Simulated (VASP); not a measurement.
**Ho2O: single point with PBE**

Crystal: Ho2O.

```
CELL_PARAMETERS angstrom
3.58723 0.00000 0.00000
0.00000 3.58723 0.00000
0.00000 0.00000 10.16609
ATOMIC_POSITIONS crystal
Ho 0.50000 0.00000 0.11929
Ho 0.50000 0.00000 0.61929
Ho 0.00000 0.50000 0.38071
Ho 0.00000 0.50000 0.88071
O 0.00000 0.00000 0.50000
O 0.50000 0.50000 0.00000
```

```yaml
Program: VASP 6.6.1
Task: single point
Functional: PBE
Potentials_or_basis: VASP PAW PBE potentials, release 64 (Ho_3, O), 4f in core
Cutoff: 600 eV
k_mesh: 8 × 8 × 4
Occupations: gaussian, width 0.1 eV
Spin: no spin polarisation
```

| Item | Value |
| --- | --- |
| Pressure | 7.9 GPa |
| Largest force | 0.155 eV/Å |
| Band gap on the k mesh | zero (bands 24 and 25 overlap by 0.08 eV) |

Forces in eV/Å, atoms in the order of the input:
```
Ho   0.000  0.000  0.155
Ho   0.000  0.000  0.155
Ho   0.000  0.000 -0.155
Ho   0.000  0.000 -0.155
O    0.000  0.000  0.000
O    0.000  0.000  0.000
```

Stress tensor (GPa, compression positive):
```
7.93 0.00 0.00
0.00 7.93 0.00
0.00 0.00 7.85
```

Levels at points of the mesh, in eV from the Fermi level:
```
           k point  band 20  band 21  band 22  band 23  band 24  band 25  band 26  band 27  band 28  band 29
(0.00, 0.00, 0.00)    -5.57    -4.09    -2.30    -2.16    -1.03     0.91     1.05     1.42     2.90     2.90
(0.50, 0.00, 0.00)    -5.73    -1.57    -1.57    -0.77    -0.77     0.65     0.65     1.94     1.94     2.35
(0.50, 0.50, 0.00)    -4.69    -0.72    -0.72     0.00     0.00     0.10     0.10     0.30     0.30     1.33
(0.00, 0.00, 0.50)    -5.57    -3.51    -3.51    -1.22    -1.22     0.69     0.69     2.54     2.54     2.92
(0.50, 0.00, 0.50)    -5.73    -1.61    -1.61    -0.62    -0.62     0.47     0.47     1.86     1.86     2.36
(0.50, 0.50, 0.50)    -4.69    -0.73    -0.73     0.04     0.04     0.04     0.04     0.32     0.32     1.31
```

It took 2.4 min on 1 thread of Intel(R) Xeon(R) 6975P-C (Granite Rapids), on a shared host, peak memory 0.36 GiB.

Caveat: the cell stands under pressure; spin-orbit coupling is left out, which moves the levels of the heavy elements; the 4f electrons are frozen in the core, so they carry no moment and show no levels; the run has no spin polarisation. With open d or f shells a metallic result of PBE can be an artefact of self-interaction; +U or a hybrid may open a gap.
